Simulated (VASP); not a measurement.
# InSe (C2) in VASP: a series of runs

InSe is run at these levels: PBE; tasks: single point.

All numbers are computed with VASP 6.6.1; they aren't measurements. Logs are shortened: lines on timing, memory, paths and dates and some standing lists are left out, and cuts for length are marked.

### Step 1. The cell of the first run

It takes space group C2 (No. 5, monoclinic). The conventional cell has a = 11.300 Å, b = 4.028 Å, c = 5.974 Å, α = 90.00°, β = 109.45°, γ = 90.00°. Within 3.6 Å of In (site symmetry 1) lie 3 Se at 2.67 to 2.73 Å and 3 In at 2.81 to 3.59 Å. Se (site symmetry 1) has 3 In at 2.67 to 2.73 Å within 3.5 Å.

### Step 2. Single point, PBE (atoms displaced along a vibrational mode, the cell strained)

Input file INCAR:

```
SYSTEM = InSe
PREC = Accurate
ENCUT = 520
EDIFF = 1E-7
ISMEAR = 0
SIGMA = 0.05
LREAL = .False.
LASPH = .True.
NELM = 60
ALGO = Normal
ISIF = 2
LWAVE = .False.
LCHARG = .True.
GGA = PE
LELF = .True.
LVHAR = .True.
NBANDS = 27
```

Input file KPOINTS:

```
regular mesh
0
Gamma
  8 8 6
  0 0 0
```

Input file POSCAR:

```
InSe
1.0
    5.6444789343     -2.0142225252     -0.2480310495
    5.6444789343      2.0142225252     -0.2480310495
   -1.7399783792      0.0000000000      5.7153682198
In Se
2 2
Direct
    0.8838990171      0.8919028941      0.0533034054
    0.1080971059      0.1161009829      0.9466965946
    0.6721477865      0.6605107405      0.6952062322
    0.3394892595      0.3278522135      0.3047937678
```

Potentials or basis: VASP PAW PBE potentials, release 64 (In_d, Se).

On the command line:

```console
$ cat potpaw_PBE.64/In_d/POTCAR potpaw_PBE.64/Se/POTCAR > POTCAR
$ mpirun -np 1 vasp_std > vasp.out
```

OUTCAR:

```text
SYSTEM = InSe
   PREC = Accurate
   ENCUT = 520
   EDIFF = 1E-7
   ISMEAR = 0
   LREAL = .False.
   LASPH = .True.
   NELM = 60
   ISIF = 2
   GGA = PE

 ion  position               nearest neighbor table
   1  0.884  0.892  0.053-   4 2.67   3 2.70   4 2.73   2 2.81   2 3.59   2 3.59
   2  0.108  0.116  0.947-   3 2.67   4 2.70   3 2.73   1 2.81   1 3.59   1 3.59
   3  0.672  0.661  0.695-   2 2.67   1 2.70   2 2.73
   4  0.339  0.328  0.305-   1 2.67   2 2.70   1 2.73

  LATTYP: Found a base centered monoclinic cell.
 ALAT       =    11.2998516523
 B/A-ratio  =     0.3565042422
 C/A-ratio  =     0.5287112268
 COS(beta)  =    -0.3329570721

  Lattice vectors:

 A1 = (   5.6444789343,  -2.0142225252,  -0.2480310495)
 A2 = (   5.6444789343,   2.0142225252,  -0.2480310495)
 A3 = (  -1.7399783792,   0.0000000000,   5.7153682198)

Analysis of symmetry for initial positions (statically):
=====================================================================
 Subroutine PRICEL returns:
 Original cell was already a primitive cell.

 Routine SETGRP: Setting up the symmetry group for a
 base centered monoclinic supercell.

 Subroutine GETGRP returns: Found  2 space group operations
 (whereof  2 operations were pure point group operations)
 out of a pool of  4 trial point group operations.

The static configuration has the point symmetry C_2 .

Analysis of symmetry for dynamics (positions and initial velocities):
=====================================================================
 Subroutine PRICEL returns:
 Original cell was already a primitive cell.

 Routine SETGRP: Setting up the symmetry group for a
 base centered monoclinic supercell.

 Subroutine GETGRP returns: Found  2 space group operations
 (whereof  2 operations were pure point group operations)
 out of a pool of  4 trial point group operations.

The dynamic configuration has the point symmetry C_2 .

 Subroutine INISYM returns: Found  2 space group operations
 (whereof  2 operations are pure point group operations),
 and found     1 'primitive' translations

----------------------------------------------------------------------------------------

                                     Primitive cell

  volume of cell :     128.2202

  direct lattice vectors                    reciprocal lattice vectors
     5.644478934 -2.014222525 -0.248031049     0.089783230 -0.248234738  0.027333476
     5.644478934  2.014222525 -0.248031049     0.089783230  0.248234738  0.027333476
    -1.739978379  0.000000000  5.715368220     0.007792684  0.000000000  0.177339248

  length of vectors
     5.998229257  5.998229257  5.974358430     0.265383934  0.265383934  0.177510379

  position of ions in fractional coordinates (direct lattice)
     0.883899017  0.891902894  0.053303405
     0.108097106  0.116100983  0.946696595
     0.672147786  0.660510741  0.695206232
     0.339489259  0.327852214  0.304793768

  ion indices of the primitive-cell ions
   primitive index   ion index
                 1           1
                 2           2
                 3           3
                 4           4

----------------------------------------------------------------------------------------

 KPOINTS: regular mesh

Automatic generation of k-mesh.
 Grid dimensions read from file:
 generate k-points for:    8    8    6

 Generating k-lattice:

  Cartesian coordinates                     Fractional coordinates (reciprocal lattice)
     0.011222904 -0.031029342  0.003416684     0.125000000 -0.000000000  0.000000000
     0.011222904  0.031029342  0.003416684    -0.000000000  0.125000000  0.000000000
     0.001298781  0.000000000  0.029556541    -0.000000000 -0.000000000  0.166666667

  Length of vectors
     0.033172992  0.033172992  0.029585063

  Shift w.r.t. Gamma in fractional coordinates (k-lattice)
     0.000000000  0.000000000  0.000000000

 Subroutine IBZKPT returns following result:
 ===========================================

 Found    114 irreducible k-points:

 Following reciprocal coordinates:
            Coordinates               Weight
  0.000000  0.000000  0.000000      1.000000
  0.125000  0.000000 -0.000000      4.000000
  0.250000  0.000000 -0.000000      4.000000
  0.375000  0.000000 -0.000000      4.000000
  0.500000  0.000000 -0.000000      2.000000
  0.125000  0.125000 -0.000000      2.000000
[... 16 lines left out ...]
  0.125000  0.000000  0.166667      4.000000
  0.250000 -0.000000  0.166667      4.000000
 [... further k-points ...]
   k-points           NKPTS =    114   k-points in BZ     NKDIM =    114   number of bands    NBANDS=     27
   number of dos      NEDOS =    301   number of ions     NIONS =      4
   total plane-waves  NPLWV = 110592
   dimension x,y,z NGX =    48 NGY =   48 NGZ =   48
   dimension x,y,z NGXF=    96 NGYF=   96 NGZF=   96
   ions per type =               2   2
   NGX,Y,Z   is equivalent  to a cutoff of  13.30, 13.30, 13.36 a.u.
   NGXF,Y,Z  is equivalent  to a cutoff of  26.61, 26.61, 26.71 a.u.
 SYSTEM =  InSe
   PREC   = accura    normal or accurate (medium, high low for compatibility)
   ISTART =      0    job   : 0-new  1-cont  2-samecut
   ICHARG =      2    charge: 1-file 2-atom 10-const
   ISPIN  =      1    spin polarized calculation?
   LNONCOLLINEAR =      F non collinear calculations
   LSORBIT =      F    spin-orbit coupling
   LASPH  =      T    aspherical Exc in radial PAW
   ENCUT  =  520.0 eV  38.22 Ry    6.18 a.u.  11.15 11.15 11.11*2*pi/ulx,y,z
   NELM   =     60;   NELMIN=  2; NELMDL= -5     # of ELM steps
   EDIFF  = 0.1E-06   stopping-criterion for ELM
   LREAL  =      F    real-space projection
   EDIFFG = 0.1E-05   stopping-criterion for IOM
   NSW    =      0    number of steps for IOM
   IBRION =     -1    ionic relax: 0-MD 1-quasi-New 2-CG
   NFREE  =      0    steps in history (QN), initial steepest desc. (CG)
   ISIF   =      2    stress and relaxation
   ISYM   =      2    0-nonsym 1-usesym 2-fastsym
   POTIM  = 0.5000    time-step for ionic-motion
   TEBEG  =    0.0;   TEEND  =   0.0 temperature during run
   PSTRESS=    0.0 pullay stress
   NELECT =      38.0000    total number of electrons
   NUPDOWN=      -1.0000    fix difference up-down
   EMIN   =  10.00;   EMAX   =-10.00  energy-range for DOS
   EFERMI =   0.00;   METHOD = LEGACY
   ISMEAR =     0;   SIGMA  =   0.05  broadening in eV -4-tet -1-fermi 0-gaus
   EFERMI_NEDOS =   21; number of points for ismear=-14 and -15
   IALGO  =     38    algorithm
   IMIX   =      4    mixing-type and parameters
     AMIX     =   0.40;   BMIX     =  1.00
     AMIX_MAG =   1.60;   BMIX_MAG =  1.00
  volume/ion in A,a.u.               =      32.06       216.32
  Fermi-wavevector in a.u.,A,eV,Ry     =   1.091484  2.062605 16.209117  1.191336
  Thomas-Fermi vector in A             =   2.227730
   LORBIT       =      0    0 simple, 1 ext, 2 COOP (PROOUT), +10 PAW based schemes
   GGA     = PE    functional components
   LHFCALC =     F    Hartree Fock is set to
   AEXX    =    0.0000 exact exchange contribution
   IVDW    =     0    specifies the selected vdW correction
   LEPSILON=     F    determine dielectric tensor
   LRPA    =     F    only Hartree local field effects (RPA)
 non-spin polarized calculation
 Gauss-broadening in eV      SIGMA  =   0.05
  energy-cutoff  :      520.00
  volume of cell :      128.22
 maximum number of plane-waves:      3482
 NGX is ok and might be reduce to    48

 number of electron      38.0000002 magnetization

 Free energy of the ion-electron system (eV)
  ---------------------------------------------------
  ext. energy  EPLUGINS =         0.00000000
  ---------------------------------------------------
  free energy    TOTEN  =       -14.05414008 eV

  energy without entropy =      -14.05414008  energy(sigma->0) =      -14.05414008

 E-fermi :   3.2316     XC(G=0):  -8.4314

 val. band max:        3.0153312559   @ k =   0.5000   0.5000  -0.0000
 cond. band min:       4.2267541997   @ k =   0.0000   0.0000   0.5000
 fundamental gap:      1.2114229438
 Fermi energy:         3.2315723718

 k-point     1 :       0.0000    0.0000    0.0000
  band No.  band energies     occupation
      1     -11.5327      2.00000
      2     -11.4194      2.00000
      3     -11.2483      2.00000
      4     -11.2073      2.00000
      5     -11.1714      2.00000
      6     -11.1691      2.00000
[... 19 lines left out ...]
     26       9.3932      0.00000
     27      10.5374      0.00000

 k-point     2 :       0.1250    0.0000   -0.0000
  band No.  band energies     occupation
      1     -11.5288      2.00000
      2     -11.4191      2.00000
      3     -11.2941      2.00000
      4     -11.1989      2.00000
      5     -11.1819      2.00000
      6     -11.1621      2.00000
[... 19 lines left out ...]
     26       9.2153      0.00000
     27      10.7457      0.00000

 k-point     3 :       0.2500    0.0000   -0.0000
  band No.  band energies     occupation
      1     -11.5239      2.00000
      2     -11.4185      2.00000
      3     -11.3731      2.00000
      4     -11.2074      2.00000
      5     -11.1806      2.00000
      6     -11.1642      2.00000
[... 19 lines left out ...]
     26      10.0642      0.00000
     27      10.5158      0.00000

 k-point     4 :       0.3750    0.0000   -0.0000
  band No.  band energies     occupation
      1     -11.5331      2.00000
      2     -11.4232      2.00000
      3     -11.4130      2.00000
      4     -11.2333      2.00000
      5     -11.1854      2.00000
      6     -11.1727      2.00000
[... 19 lines left out ...]
     26       9.9041      0.00000
     27      10.6035      0.00000
[... 516 lines left out ...]
      4     -11.2069      2.00000
      5     -11.1714      2.00000
      6     -11.1694      2.00000
[... 19 lines left out ...]
     26       9.4992      0.00000
     27      10.2818      0.00000

 k-point    23 :       0.1250    0.0000    0.1667
  band No.  band energies     occupation
      1     -11.5328      2.00000
      2     -11.4185      2.00000
      3     -11.2924      2.00000
      4     -11.1984      2.00000
      5     -11.1824      2.00000
      6     -11.1622      2.00000
[... 19 lines left out ...]
     26       9.5159      0.00000
     27      10.5632      0.00000

 k-point    24 :       0.2500   -0.0000    0.1667
  band No.  band energies     occupation
      1     -11.5293      2.00000
      2     -11.4178      2.00000
      3     -11.3685      2.00000
      4     -11.2083      2.00000
      5     -11.1803      2.00000
      6     -11.1636      2.00000
[... 19 lines left out ...]
     26      10.3455      0.00000
     27      10.7737      0.00000

 [... further k-points ...]

------------------------ aborting loop because EDIFF is reached ----------------------------------------

  FORCE on cell =-STRESS in cart. coord.  units (eV):
  Direction    XX          YY          ZZ          XY          YZ          ZX
  --------------------------------------------------------------------------------------
  -------------------------------------------------------------------------------------
  Total        0.7546031      0.4739518     -0.1728056      0.0000000      0.0000000      0.5727256
  in kB        9.4291537      5.9222722     -2.1592951      0.0000000      0.0000000      7.1565007
  external PRESSURE =       4.3973769 kB  Pullay stress =       0.0000000 kB

 VOLUME and BASIS-vectors are now :
 -----------------------------------------------------------------------------
  energy-cutoff  :      520.00
  volume of cell :      128.22
      direct lattice vectors                 reciprocal lattice vectors
     5.644478934 -2.014222525 -0.248031049     0.089783230 -0.248234738  0.027333476
     5.644478934  2.014222525 -0.248031049     0.089783230  0.248234738  0.027333476
    -1.739978379  0.000000000  5.715368220     0.007792684  0.000000000  0.177339248

 POSITION                                       TOTAL-FORCE (eV/Angst)
 -----------------------------------------------------------------------------------
      9.93073      0.01612     -0.13581         0.033319     -0.146810      0.137586
     -0.38175      0.01612      5.35511        -0.033319     -0.146810     -0.137586
      6.31252     -0.02344      3.64282        -0.125332      0.146810      0.113793
      3.23646     -0.02344      1.57649         0.125332      0.146810     -0.113793
 -----------------------------------------------------------------------------------
    total drift:                                0.000000     -0.000058     -0.000000

  FREE ENERGIE OF THE ION-ELECTRON SYSTEM (eV)
  ---------------------------------------------------
  free  energy   TOTEN  =       -14.0541400776 eV

  energy  without entropy=      -14.0541400776  energy(sigma->0) =      -14.05414008
```

Run time: 4.6 min. Hardware: 1 thread of Intel Xeon Platinum 8559C (Emerald Rapids), shared host; peak memory 0.54 GiB.

Results:

```
Free energy            : -14.0541 eV
Pressure               : 0.4 GPa
Largest force          : 0.224 eV/Å
Band gap on the k mesh : 1.21 eV (least direct gap 1.34 eV)
```

Forces in eV/Å, atoms in the order of the input:
```
In   0.033 -0.147  0.138
In  -0.033 -0.147 -0.138
Se  -0.125  0.147  0.114
Se   0.125  0.147 -0.114
```

Caveat: the cell differs from its parent crystal (atoms displaced along a vibrational mode, the cell strained); spin-orbit coupling is left out, which moves the levels of the heavy elements.

### Step 3. Single point, PBE (atoms displaced along a vibrational mode, the cell strained)

Input file INCAR:

```
  ALGO = Normal
  EDIFF = 1E-6
  ENCUT = 520
  GGA = PE
  ISIF = 2
  ISMEAR = 0
  LASPH = True
  LCHARG = False
  LREAL = False
  LWAVE = False
  NBANDS = 27
  NELM = 80
  PREC = Accurate
  SIGMA = 0.05
```

Input file KPOINTS:

```
k-points
0
Gamma
  8 8 6
```

Input file POSCAR:

```
InSe
1.0
    5.6444789343     -2.0142225252     -0.2480310495
    5.6444789343      2.0142225252     -0.2480310495
   -1.7399783792      0.0000000000      5.7153682198
In Se
2 2
Direct
    0.8758951401      0.8999067711      0.0533034054
    0.1000932289      0.1241048599      0.9466965946
    0.6837848324      0.6488736946      0.6952062322
    0.3511263054      0.3162151676      0.3047937678
```

Potentials or basis: VASP PAW PBE potentials, release 64 (In_d, Se).

On the command line:

```console
$ cat potpaw_PBE.64/In_d/POTCAR potpaw_PBE.64/Se/POTCAR > POTCAR
$ mpirun -np 1 vasp_std > vasp.out
```

It took 3.7 min on 1 thread of Intel Xeon Platinum 8559C (Emerald Rapids), shared host; peak memory 0.54 GiB.

The run converged. Its results:

```yaml
Free_energy: -14.0075 eV
Pressure: 0.6 GPa
Largest_force: 0.455 eV/Å
Band_gap_on_the_k_mesh: 1.22 eV (least direct gap 1.34 eV)
```

Forces in eV/Å, atoms in the order of the input:
```
In   0.079 -0.444  0.062
In  -0.079 -0.444 -0.062
Se  -0.065  0.444  0.049
Se   0.065  0.444 -0.049
```

Stress tensor (GPa, compression positive):
```
1.04 0.00 0.49
0.00 0.88 0.00
0.49 0.00 0.02
```

Levels at points of the mesh, in eV from the valence-band top:
```
           k point  band 15  band 16  band 17  band 18  band 19  band 20  band 21  band 22  band 23  band 24
(0.00, 0.00, 0.00)    -3.29    -2.08    -1.60    -1.20    -0.89     2.26     2.68     3.29     4.73     5.39
(0.50, 0.00, 0.00)    -2.56    -2.44    -2.16    -2.00    -0.97     1.41     2.37     3.59     3.95     4.29
(0.50, 0.50, 0.00)    -2.51    -1.91    -1.50    -0.64     0.00     1.73     2.72     3.92     4.10     5.24
(0.00, 0.00, 0.50)    -2.31    -1.65    -1.50    -1.10    -0.80     1.22     1.85     3.58     4.42     5.66
(0.50, 0.00, 0.50)    -2.95    -2.66    -2.03    -1.91    -1.16     2.37     2.75     3.82     4.38     5.18
(0.50, 0.50, 0.50)    -2.50    -1.60    -1.16    -1.01    -0.17     1.99     2.87     3.93     5.06     5.42
```

Caveat: the cell differs from its parent crystal (atoms displaced along a vibrational mode, the cell strained); spin-orbit coupling is left out, which moves the levels of the heavy elements. A k mesh can miss the band edges.
